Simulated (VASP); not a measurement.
Set up this calculation in VASP 6.6.1, as the native input.

| Property | Result |
| --- | --- |
| Task | single point |
| Functional | LDA |
| Potentials or basis | VASP PAW LDA potentials, release 64 (Os) |
| Cutoff | 600 eV |
| k mesh | 18 × 18 × 10 |
| Occupations | fermi-dirac, width 0.05 eV |
| Spin | no spin polarisation |
| Dipole correction | no |
| Further INCAR settings | ALGO = Normal; EDIFF = 1e-06; NBANDS = 15 |

The structure of Os lies in POSCAR:

```
Os
1.0
    2.3901687026      0.0000000000      0.0000000000
   -1.1950843513      2.0699468158      0.0000000000
    0.0000000000      0.0000000000      3.8336612658
Os
2
Direct
    0.3333333333      0.6666666667      0.2500000000
    0.6666666667      0.3333333333      0.7500000000
```

The input as run:

INCAR

```
SYSTEM = Os
PREC     = Accurate       ! precision mode
ENCUT    = 600            ! plane-wave cutoff, eV
EDIFF    = 1E-6           ! SCF threshold, eV
ISMEAR   = -1             ! smearing method
SIGMA    = 0.05           ! smearing width, eV
LREAL    = .FALSE.        ! projectors in reciprocal space
LASPH    = .TRUE.         ! aspherical terms in the spheres
NELM     = 120            ! most SCF steps
ALGO     = Normal         ! electronic algorithm
ISIF     = 2              ! what is computed and relaxed
LWAVE    = .FALSE.        ! write WAVECAR
LCHARG   = .TRUE.         ! write CHGCAR
GGA      = CA             ! functional
LELF     = .TRUE.         ! ELF
LVHAR    = .TRUE.       
NBANDS   = 15             ! bands
GGA_COMPAT= .FALSE.
```

KPOINTS

```
Automatic mesh
0
G
  18 18 10
  0 0 0
```

Potentials or basis: VASP PAW LDA potentials, release 64 (Os).

Run with:

```console
$ cat potpaw_LDA.64/Os/POTCAR > POTCAR
$ mpirun -np 1 vasp_std > vasp.out
```

Results of the run:

* Pressure: 399.0 GPa
* Band gap on the k mesh: zero (bands 8 and 9 overlap by 7.37 eV)

Caveat: the cell stands under pressure; spin-orbit coupling is left out, which moves the levels of the heavy elements.

Wall time 37 s on 1 thread of Intel(R) Xeon(R) Processor (Emerald Rapids) (shared host), peak memory 0.18 GiB.
